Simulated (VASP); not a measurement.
# SiGe in VASP: single point with LDA

Aim: the single point of SiGe with LDA.

All numbers are computed with VASP 6.6.1; they aren't measurements. Logs are shortened: lines on timing, memory, paths and dates and some standing lists are left out, and cuts for length are marked.

## 1. The cell of the first run

The cell holds a slab with vacuum, 2 atoms: a = 3.920 Å, b = 3.920 Å, c = 28.000 Å, α = 90.00°, β = 90.00°, γ = 120.00°.

## 2. Single point, LDA

Input file INCAR:

```
SYSTEM = SiGe
PREC = Accurate ; ENCUT = 410
EDIFF = 1E-6 ; ISMEAR = 0
SIGMA = 0.1 ; LREAL = .False.
LASPH = .True. ; NELM = 120
ALGO = Normal ; ISIF = 2
LWAVE = .False. ; LCHARG = .True.
LDIPOL = .True. ; IDIPOL = 3
DIPOL = 0.5 0.5 0.500 ; GGA = CA
LELF = .True. ; LVHAR = .True.
LVACPOTAV = .True. ; NBANDS = 16
GGA_COMPAT = .False. ; NELMDL = -8
```

Input file KPOINTS:

```
regular mesh
0
Gamma
  6 6 1
  0 0 0
```

Input file POSCAR:

```
SiGe
1.0
    3.9201999949      0.0000000000      0.0000000000
   -1.9600999974      3.3949927835      0.0000000000
    0.0000000000      0.0000000000     28.0000000000
Si Ge
1 1
Direct
    0.3333333333      0.6666666667      0.5082500000
    0.6666666667      0.3333333333      0.4917500000
```

Potentials or basis: VASP PAW LDA potentials, release 64 (Si, Ge_d).

Launch:

```bash
cat potpaw_LDA.64/Si/POTCAR potpaw_LDA.64/Ge_d/POTCAR > POTCAR
mpirun -np 1 vasp_std > vasp.out
```

OUTCAR:

```text
SYSTEM = SiGe
   PREC = Accurate
   ENCUT = 410
   EDIFF = 1E-6
   ISMEAR = 0
   LREAL = .False.
   LASPH = .True.
   NELM = 120
   ISIF = 2
   GGA = CA
   NELMDL = -8

 ion  position               nearest neighbor table
   1  0.333  0.667  0.508-   2 2.31   2 2.31   2 2.31
   2  0.667  0.333  0.492-   1 2.31   1 2.31   1 2.31

  LATTYP: Found a hexagonal cell.
 ALAT       =     3.9201999949
 C/A-ratio  =     7.1424927393

  Lattice vectors:

 A1 = (   3.9201999949,   0.0000000000,   0.0000000000)
 A2 = (  -1.9600999974,   3.3949927835,   0.0000000000)
 A3 = (   0.0000000000,   0.0000000000,  28.0000000000)

Analysis of symmetry for initial positions (statically):
=====================================================================
 Subroutine PRICEL returns:
 Original cell was already a primitive cell.

 Routine SETGRP: Setting up the symmetry group for a
 hexagonal supercell.

 Subroutine GETGRP returns: Found  6 space group operations
 (whereof  6 operations were pure point group operations)
 out of a pool of 24 trial point group operations.

The static configuration has the point symmetry C_3v.

Analysis of symmetry for dynamics (positions and initial velocities):
=====================================================================
 Subroutine PRICEL returns:
 Original cell was already a primitive cell.

 Routine SETGRP: Setting up the symmetry group for a
 hexagonal supercell.

 Subroutine GETGRP returns: Found  6 space group operations
 (whereof  6 operations were pure point group operations)
 out of a pool of 24 trial point group operations.

The dynamic configuration has the point symmetry C_3v.

 Subroutine INISYM returns: Found  6 space group operations
 (whereof  6 operations are pure point group operations),
 and found     1 'primitive' translations

----------------------------------------------------------------------------------------

                                     Primitive cell

  volume of cell :     372.6534

  direct lattice vectors                    reciprocal lattice vectors
     3.920199995  0.000000000  0.000000000     0.255089026  0.147275718  0.000000000
    -1.960099997  3.394992784  0.000000000     0.000000000  0.294551436  0.000000000
     0.000000000  0.000000000 28.000000000     0.000000000  0.000000000  0.035714286

  length of vectors
     3.920199995  3.920199995 28.000000000     0.294551436  0.294551436  0.035714286

  position of ions in fractional coordinates (direct lattice)
     0.333333333  0.666666667  0.508250000
     0.666666667  0.333333333  0.491750000

  ion indices of the primitive-cell ions
   primitive index   ion index
                 1           1
                 2           2

----------------------------------------------------------------------------------------

 KPOINTS: regular mesh

Automatic generation of k-mesh.
 Grid dimensions read from file:
 generate k-points for:    6    6    1

 Generating k-lattice:

  Cartesian coordinates                     Fractional coordinates (reciprocal lattice)
     0.042514838  0.024545953  0.000000000     0.166666667  0.000000000  0.000000000
     0.000000000  0.049091906  0.000000000     0.000000000  0.166666667  0.000000000
     0.000000000  0.000000000  0.035714286     0.000000000  0.000000000  1.000000000

  Length of vectors
     0.049091906  0.049091906  0.035714286

  Shift w.r.t. Gamma in fractional coordinates (k-lattice)
     0.000000000  0.000000000  0.000000000

 Subroutine IBZKPT returns following result:
 ===========================================

 Found      7 irreducible k-points:

 Following reciprocal coordinates:
            Coordinates               Weight
  0.000000  0.000000  0.000000      1.000000
  0.166667 -0.000000  0.000000      6.000000
  0.333333 -0.000000  0.000000      6.000000
  0.500000 -0.000000  0.000000      3.000000
  0.166667  0.166667  0.000000      6.000000
  0.333333  0.166667  0.000000     12.000000
  0.333333  0.333333  0.000000      2.000000
   k-points           NKPTS =      7   k-points in BZ     NKDIM =      7   number of bands    NBANDS=     16
   number of dos      NEDOS =    301   number of ions     NIONS =      2
   total plane-waves  NPLWV = 150528
   dimension x,y,z NGX =    28 NGY =   28 NGZ =  192
   dimension x,y,z NGXF=    56 NGYF=   56 NGZF=  384
   ions per type =               1   1
   NGX,Y,Z   is equivalent  to a cutoff of  11.87, 11.87, 11.40 a.u.
   NGXF,Y,Z  is equivalent  to a cutoff of  23.75, 23.75, 22.80 a.u.
 SYSTEM =  SiGe
   PREC   = accura    normal or accurate (medium, high low for compatibility)
   ISTART =      0    job   : 0-new  1-cont  2-samecut
   ICHARG =      2    charge: 1-file 2-atom 10-const
   ISPIN  =      1    spin polarized calculation?
   LNONCOLLINEAR =      F non collinear calculations
   LSORBIT =      F    spin-orbit coupling
   LASPH  =      T    aspherical Exc in radial PAW
   ENCUT  =  410.0 eV  30.13 Ry    5.49 a.u.   6.47  6.47 46.23*2*pi/ulx,y,z
   NELM   =    120;   NELMIN=  2; NELMDL= -8     # of ELM steps
   EDIFF  = 0.1E-05   stopping-criterion for ELM
   LREAL  =      F    real-space projection
   EDIFFG = 0.1E-04   stopping-criterion for IOM
   NSW    =      0    number of steps for IOM
   IBRION =     -1    ionic relax: 0-MD 1-quasi-New 2-CG
   NFREE  =      0    steps in history (QN), initial steepest desc. (CG)
   ISIF   =      2    stress and relaxation
   ISYM   =      2    0-nonsym 1-usesym 2-fastsym
   POTIM  = 0.5000    time-step for ionic-motion
   TEBEG  =    0.0;   TEEND  =   0.0 temperature during run
   PSTRESS=    0.0 pullay stress
   NELECT =      18.0000    total number of electrons
   NUPDOWN=      -1.0000    fix difference up-down
   EMIN   =  10.00;   EMAX   =-10.00  energy-range for DOS
   EFERMI =   0.00;   METHOD = LEGACY
   ISMEAR =     0;   SIGMA  =   0.10  broadening in eV -4-tet -1-fermi 0-gaus
   EFERMI_NEDOS =   21; number of points for ismear=-14 and -15
   IALGO  =     38    algorithm
   IMIX   =      4    mixing-type and parameters
     AMIX     =   0.40;   BMIX     =  1.00
     AMIX_MAG =   1.60;   BMIX_MAG =  1.00
  volume/ion in A,a.u.               =     186.33      1257.39
  Fermi-wavevector in a.u.,A,eV,Ry     =   0.596207  1.126668  4.836370  0.355463
  Thomas-Fermi vector in A             =   1.646465
   LORBIT       =      0    0 simple, 1 ext, 2 COOP (PROOUT), +10 PAW based schemes
   GGA     = CA    functional components
   LHFCALC =     F    Hartree Fock is set to
   AEXX    =    0.0000 exact exchange contribution
   IVDW    =     0    specifies the selected vdW correction
   LEPSILON=     F    determine dielectric tensor
   LRPA    =     F    only Hartree local field effects (RPA)
 non-spin polarized calculation
 Gauss-broadening in eV      SIGMA  =   0.10
  energy-cutoff  :      410.00
  volume of cell :      372.65
 maximum number of plane-waves:      7113
 NGX is ok and might be reduce to    28
   NGX = 13   NGY = 13   NGZ = 93

 dipolmoment           0.000000      0.000000     -0.001971 electrons x Angstroem

 number of electron      17.9999989 magnetization

 dipolmoment           0.000000      0.000000      0.001957 electrons x Angstroem

 Free energy of the ion-electron system (eV)
  ---------------------------------------------------
  ext. energy  EPLUGINS =         0.00000000
  ---------------------------------------------------
  free energy    TOTEN  =        -9.71233398 eV

  energy without entropy =       -9.70620981  energy(sigma->0) =       -9.70927190

 E-fermi :  -3.5808     XC(G=0):  -1.6442

 val. band max:       -3.5960920757   @ k =   0.3333   0.3333   0.0000
 cond. band min:      -3.5655390296   @ k =   0.3333   0.3333   0.0000
 fundamental gap:      0.0305530461
 Fermi energy:        -3.5808155526

 k-point     1 :       0.0000    0.0000    0.0000
  band No.  band energies     occupation
      1     -28.2689      2.00000
      2     -28.2418      2.00000
      3     -28.2418      2.00000
      4     -28.2188      2.00000
      5     -28.2188      2.00000
      6     -15.1609      2.00000
[... 8 lines left out ...]
     15       1.1562      0.00000
     16       1.5724      0.00000

 k-point     2 :       0.1667   -0.0000    0.0000
  band No.  band energies     occupation
      1     -28.2671      2.00000
      2     -28.2426      2.00000
      3     -28.2411      2.00000
      4     -28.2191      2.00000
      5     -28.2171      2.00000
      6     -14.8465      2.00000
[... 8 lines left out ...]
     15       1.3692      0.00000
     16       1.6064      0.00000

 k-point     3 :       0.3333   -0.0000    0.0000
  band No.  band energies     occupation
      1     -28.2640      2.00000
      2     -28.2443      2.00000
      3     -28.2401      2.00000
      4     -28.2198      2.00000
      5     -28.2133      2.00000
      6     -13.9499      2.00000
[... 8 lines left out ...]
     15       3.0044      0.00000
     16       3.1471      0.00000

 k-point     4 :       0.5000   -0.0000    0.0000
  band No.  band energies     occupation
      1     -28.2625      2.00000
      2     -28.2450      2.00000
      3     -28.2397      2.00000
      4     -28.2200      2.00000
      5     -28.2111      2.00000
      6     -13.0571      2.00000
[... 8 lines left out ...]
     15       3.6202      0.00000
     16       4.0597      0.00000

 k-point     5 :       0.1667    0.1667    0.0000
  band No.  band energies     occupation
      1     -28.2646      2.00000
      2     -28.2437      2.00000
      3     -28.2405      2.00000
      4     -28.2193      2.00000
      5     -28.2147      2.00000
      6     -14.2350      2.00000
[... 8 lines left out ...]
     15       2.2687      0.00000
     16       2.5462      0.00000

 k-point     6 :       0.3333    0.1667    0.0000
  band No.  band energies     occupation
      1     -28.2620      2.00000
      2     -28.2446      2.00000
      3     -28.2403      2.00000
      4     -28.2189      2.00000
      5     -28.2126      2.00000
      6     -13.1615      2.00000
[... 8 lines left out ...]
     15       3.4644      0.00000
     16       3.7083      0.00000

 k-point     7 :       0.3333    0.3333    0.0000
  band No.  band energies     occupation
      1     -28.2607      2.00000
      2     -28.2444      2.00000
      3     -28.2410      2.00000
      4     -28.2169      2.00000
      5     -28.2142      2.00000
      6     -12.3948      2.00000
[... 8 lines left out ...]
     15       3.4918      0.00000
     16       3.6422      0.00000

------------------------ aborting loop because EDIFF is reached ----------------------------------------

 vacuum level on the upper side and lower side of the slab       (xc-potential included)        -0.098        -0.121

  FORCE on cell =-STRESS in cart. coord.  units (eV):
  Direction    XX          YY          ZZ          XY          YZ          ZX
  --------------------------------------------------------------------------------------
  -------------------------------------------------------------------------------------
  Total       -0.6931944     -0.6931944     -0.0040109     -0.0000000      0.0000000     -0.0000000
  in kB       -2.9803038     -2.9803038     -0.0172443     -0.0000000      0.0000000     -0.0000000
  external PRESSURE =      -1.9926173 kB  Pullay stress =       0.0000000 kB

 VOLUME and BASIS-vectors are now :
 -----------------------------------------------------------------------------
  energy-cutoff  :      410.00
  volume of cell :      372.65
      direct lattice vectors                 reciprocal lattice vectors
     3.920199995  0.000000000  0.000000000     0.255089026  0.147275718  0.000000000
    -1.960099997  3.394992784  0.000000000     0.000000000  0.294551436  0.000000000
     0.000000000  0.000000000 28.000000000     0.000000000  0.000000000  0.035714286

 POSITION                                       TOTAL-FORCE (eV/Angst)
 -----------------------------------------------------------------------------------
     -0.00000      2.26333     14.23100        -0.000000      0.000000      0.116182
      1.96010      1.13166     13.76900         0.000000     -0.000000     -0.116182
 -----------------------------------------------------------------------------------
    total drift:                               -0.000001      0.000000     -0.001415

  FREE ENERGIE OF THE ION-ELECTRON SYSTEM (eV)
  ---------------------------------------------------
  free  energy   TOTEN  =        -9.7123339809 eV

  energy  without entropy=       -9.7062098096  energy(sigma->0) =       -9.70927190

 vacuum level on the upper side and lower side of the slab         1.165         1.138
```

Run time: 59 s. Hardware: 1 thread of Intel Xeon 8481C, shared host; peak memory 0.29 GiB.

Results:

```
Free energy                            : -9.7123 eV
Largest force                          : 0.116 eV/Å
Band gap on the k mesh                 : 0.03 eV
Ionisation potential of the upper face : 4.76 eV
```

Forces in eV/Å, atoms in the order of the input:
```
Si   0.000  0.000  0.116
Ge   0.000  0.000 -0.116
```

Caveat: semilocal functionals underestimate gaps, and a narrow one can read as zero.
